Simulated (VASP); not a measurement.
# Ni (Fm-3m) in VASP: single point with LDA

Aim: the single point of Ni with LDA.

Everything below comes from runs of VASP 6.6.1. Logs are shortened: lines on timing, memory, paths and dates and some standing lists are left out, and cuts for length are marked.

## 1. The cell of the first run

Symmetry: Fm-3m, No. 225, cubic system. The conventional cell has a = 3.524 Å, b = 3.524 Å, c = 3.524 Å, α = 90.00°, β = 90.00°, γ = 90.00°. Within 3.3 Å of Ni (site symmetry m-3m) lie 12 Ni at 2.49 Å.

## 2. Single point, LDA

File INCAR:

```
ALGO = Normal
EDIFF = 1E-6
ENCUT = 690
GGA = CA
GGA_COMPAT = F
ISIF = 2
ISMEAR = 0
LASPH = T
LCHARG = T
LELF = T
LREAL = F
LVHAR = T
LWAVE = F
NBANDS = 25
NELM = 120
PREC = Accurate
SIGMA = 0.05
```

File KPOINTS:

```
k-points
0
Gamma
  8 16 16
```

File POSCAR:

```
Ni
1.0
    0.0000000000      3.5238700000      3.5238700000
    1.7619350000      0.0000000000      1.7619350000
    1.7619350000      1.7619350000      0.0000000000
Ni
2
Direct
    0.0000000000      0.0000000000      0.0000000000
    0.5000000000      0.0000000000      0.0000000000
```

Potentials or basis: VASP PAW LDA potentials, release 64 (Ni_sv_GW).

Started as:

```bash
cat potpaw_LDA.64/Ni_sv_GW/POTCAR > POTCAR
mpirun -np 1 vasp_std > vasp.out
```

OUTCAR:

```text
EDIFF = 1E-6
   ENCUT = 690
   GGA = CA
   ISIF = 2
   ISMEAR = 0
   LASPH = T
   LREAL = F
   NELM = 120
   PREC = Accurate

 ion  position               nearest neighbor table
   1  0.000  0.000  0.000-   2 2.49   2 2.49   2 2.49   2 2.49   2 2.49   2 2.49
   2  0.500  0.000  0.000-   1 2.49   1 2.49   1 2.49   1 2.49   1 2.49   1 2.49

  LATTYP: Found a trigonal (rhomboedric) cell.
 ALAT       =     4.3158417100
 COS(alpha) =     0.8333333333

  Lattice vectors:

 A1 = (   1.7619350000,  -1.7619350000,  -3.5238700000)
 A2 = (   3.5238700000,  -1.7619350000,  -1.7619350000)
 A3 = (   1.7619350000,  -3.5238700000,  -1.7619350000)

Analysis of symmetry for initial positions (statically):
=====================================================================
 Subroutine PRICEL returns following result:

  LATTYP: Found a face centered cubic cell.
 ALAT       =     3.5238700000

  Lattice vectors:

 A1 = (   0.0000000000,   1.7619350000,   1.7619350000)
 A2 = (   1.7619350000,   0.0000000000,   1.7619350000)
 A3 = (   1.7619350000,   1.7619350000,   0.0000000000)

   2 primitive cells build up your supercell.

 Routine SETGRP: Setting up the symmetry group for a
 trigonal (rhombohedral) supercell.

 Subroutine GETGRP returns: Found 12 space group operations
 (whereof 12 operations were pure point group operations)
 out of a pool of 12 trial point group operations.

The static configuration has the point symmetry D_3d.

Analysis of symmetry for dynamics (positions and initial velocities):
=====================================================================
 Subroutine PRICEL returns following result:

  LATTYP: Found a face centered cubic cell.
 ALAT       =     3.5238700000

  Lattice vectors:

 A1 = (   0.0000000000,   1.7619350000,   1.7619350000)
 A2 = (   1.7619350000,   0.0000000000,   1.7619350000)
 A3 = (   1.7619350000,   1.7619350000,   0.0000000000)

   2 primitive cells build up your supercell.

 Routine SETGRP: Setting up the symmetry group for a
 trigonal (rhombohedral) supercell.

 Subroutine GETGRP returns: Found 12 space group operations
 (whereof 12 operations were pure point group operations)
 out of a pool of 12 trial point group operations.
[... 108 lines left out ...]
 SYSTEM =  unknown system
   PREC   = accura    normal or accurate (medium, high low for compatibility)
   ISTART =      0    job   : 0-new  1-cont  2-samecut
   ICHARG =      2    charge: 1-file 2-atom 10-const
   ISPIN  =      1    spin polarized calculation?
   LNONCOLLINEAR =      F non collinear calculations
   LSORBIT =      F    spin-orbit coupling
   LASPH  =      T    aspherical Exc in radial PAW
   ENCUT  =  690.0 eV  50.71 Ry    7.12 a.u.  10.67  5.34  5.34*2*pi/ulx,y,z
   NELM   =    120;   NELMIN=  2; NELMDL= -5     # of ELM steps
   EDIFF  = 0.1E-05   stopping-criterion for ELM
   LREAL  =      F    real-space projection
   EDIFFG = 0.1E-04   stopping-criterion for IOM
   NSW    =      0    number of steps for IOM
   IBRION =     -1    ionic relax: 0-MD 1-quasi-New 2-CG
   NFREE  =      0    steps in history (QN), initial steepest desc. (CG)
   ISIF   =      2    stress and relaxation
   ISYM   =      2    0-nonsym 1-usesym 2-fastsym
   POTIM  = 0.5000    time-step for ionic-motion
   TEBEG  =    0.0;   TEEND  =   0.0 temperature during run
   PSTRESS=    0.0 pullay stress
   NELECT =      36.0000    total number of electrons
   NUPDOWN=      -1.0000    fix difference up-down
   EMIN   =  10.00;   EMAX   =-10.00  energy-range for DOS
   EFERMI =   0.00;   METHOD = LEGACY
   ISMEAR =     0;   SIGMA  =   0.05  broadening in eV -4-tet -1-fermi 0-gaus
   EFERMI_NEDOS =   21; number of points for ismear=-14 and -15
   IALGO  =     38    algorithm
   IMIX   =      4    mixing-type and parameters
     AMIX     =   0.40;   BMIX     =  1.00
     AMIX_MAG =   1.60;   BMIX_MAG =  1.00
  volume/ion in A,a.u.               =      10.94        73.82
  Fermi-wavevector in a.u.,A,eV,Ry     =   1.932706  3.652285 50.822554  3.735352
  Thomas-Fermi vector in A             =   2.964400
   LORBIT       =      0    0 simple, 1 ext, 2 COOP (PROOUT), +10 PAW based schemes
   GGA     = CA    functional components
   LHFCALC =     F    Hartree Fock is set to
   AEXX    =    0.0000 exact exchange contribution
   IVDW    =     0    specifies the selected vdW correction
   LEPSILON=     F    determine dielectric tensor
   LRPA    =     F    only Hartree local field effects (RPA)
 non-spin polarized calculation
 Gauss-broadening in eV      SIGMA  =   0.05
  energy-cutoff  :      690.00
  volume of cell :       21.88
 maximum number of plane-waves:       923
 NGX is ok and might be reduce to    48
   NGX = 21   NGY = 11   NGZ = 11

 number of electron      36.0000018 magnetization

 Free energy of the ion-electron system (eV)
  ---------------------------------------------------
  ext. energy  EPLUGINS =         0.00000000
  ---------------------------------------------------
  free energy    TOTEN  =       -14.71907104 eV

  energy without entropy =      -14.70741360  energy(sigma->0) =      -14.71324232

 E-fermi :   7.2007     XC(G=0): -14.2822

 val. band max:        7.1997556091   @ k =   0.0000   0.0625   0.0000
 cond. band min:       7.2008564480   @ k =   0.5000   0.5000   0.0625
 fundamental gap:      0.0011008390
 Fermi energy:         7.2007260758

 k-point     1 :       0.0000    0.0000    0.0000
  band No.  band energies     occupation
      1     -94.7165      2.00000
      2     -94.6818      2.00000
      3     -55.8118      2.00000
      4     -55.6189      2.00000
      5     -55.6189      2.00000
      6     -55.5858      2.00000
[... 661 lines left out ...]
     24      28.8564      0.00000
     25      29.9461      0.00000

 [... further k-points ...]

------------------------ aborting loop because EDIFF is reached ----------------------------------------

  FORCE on cell =-STRESS in cart. coord.  units (eV):
  Direction    XX          YY          ZZ          XY          YZ          ZX
  --------------------------------------------------------------------------------------
  -------------------------------------------------------------------------------------
  Total       -2.6349750     -2.6349750     -2.6349750      0.0002242     -0.0002242      0.0002242
  in kB     -192.9556229   -192.9556229   -192.9556229      0.0164209     -0.0164209      0.0164209
  external PRESSURE =    -192.9556229 kB  Pullay stress =       0.0000000 kB

 VOLUME and BASIS-vectors are now :
 -----------------------------------------------------------------------------
  energy-cutoff  :      690.00
  volume of cell :       21.88
      direct lattice vectors                 reciprocal lattice vectors
     0.000000000  3.523870000  3.523870000    -0.141889457  0.141889457  0.141889457
     1.761935000  0.000000000  1.761935000     0.283778914 -0.283778914  0.283778914
     1.761935000  1.761935000  0.000000000     0.283778914  0.283778914 -0.283778914

 POSITION                                       TOTAL-FORCE (eV/Angst)
 -----------------------------------------------------------------------------------
      0.00000      0.00000      0.00000        -0.000000     -0.000000     -0.000000
      0.00000      1.76194      1.76194         0.000000      0.000000      0.000000
 -----------------------------------------------------------------------------------
    total drift:                                0.000000      0.000000      0.000000

  FREE ENERGIE OF THE ION-ELECTRON SYSTEM (eV)
  ---------------------------------------------------
  free  energy   TOTEN  =       -14.7190710404 eV

  energy  without entropy=      -14.7074136013  energy(sigma->0) =      -14.71324232
```

Run time: 2.2 min. Hardware: 1 thread of Intel Xeon Platinum 8488C (Sapphire Rapids), shared host; peak memory 0.29 GiB.

What came out:

```yaml
Free_energy: -14.7191 eV
Pressure: -19.3 GPa
Band_gap_on_the_k_mesh: zero (bands 18 and 19 overlap by 0.82 eV)
```

Levels at points of the mesh, in eV from the Fermi level:
```csv
k point,band 16,band 17,band 18,band 19,band 20,band 21
"(0.00, 0.00, 0.00)",-0.74,-0.74,-0.16,0.00,0.00,5.99
"(0.50, 0.00, 0.00)",-1.66,-0.65,-0.65,-0.65,-0.65,14.56
"(0.00, 0.50, 0.00)",0.00,0.00,0.17,0.17,2.55,5.99
"(0.50, 0.50, 0.00)",-1.02,0.05,0.05,2.59,2.59,8.65
```

Caveat: the cell stands under tension; the run has no spin polarisation. Spin polarisation is off, so any magnetic state and its effect on volume and gap are missing.
